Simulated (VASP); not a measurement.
## P: single point with PBE

P:

```
P
1.0
    -1.71183    2.52215    1.85371
     1.71183   -2.52215    1.85371
     1.71183    2.52215   -1.85371
P
2
Direct
  0.79848 0.04848 0.75000
  0.20152 0.95152 0.25000
```

* Program: VASP 6.6.1
* Task: single point
* Functional: PBE
* Potentials or basis: VASP PAW PBE potentials, release 64 (P)
* Cutoff: 520 eV
* k mesh: 18 × 18 × 18
* Occupations: gaussian, width 0.1 eV
* Spin: no spin polarisation

```yaml
Pressure: -0.2 GPa
Largest_force: 0.051 eV/Å
Band_gap_on_the_k_mesh: zero (bands 5 and 6 overlap by 1.08 eV)
```

Forces on the atoms (eV/Å):
```
P    0.000  0.000  0.051
P    0.000  0.000 -0.051
```

Stress tensor (GPa, compression positive):
```
-0.39  0.00  0.00
 0.00 -0.14  0.00
 0.00  0.00 -0.22
```

Levels at points of the mesh, in eV from the Fermi level:
```csv
k point,band 3,band 4,band 5,band 6,band 7,band 8
"(0.00, 0.00, 0.00)",-2.99,-2.75,-2.23,1.78,2.51,4.08
"(0.50, 0.00, 0.00)",-3.08,-1.67,-1.56,0.33,0.55,1.73
"(0.00, 0.50, 0.00)",-6.59,-5.35,-5.11,0.56,6.75,7.02
"(0.50, 0.50, 0.00)",-3.20,-3.20,-0.14,-0.14,0.26,0.26
"(0.50, 0.50, 0.50)",-7.90,-5.23,-5.07,0.31,6.50,8.09
```

It took 3.7 min on 1 thread of Intel(R) Xeon(R) Platinum 8259CL CPU @ 2.50GHz (Skylake/Cascade Lake), on a shared host, peak memory 0.35 GiB.
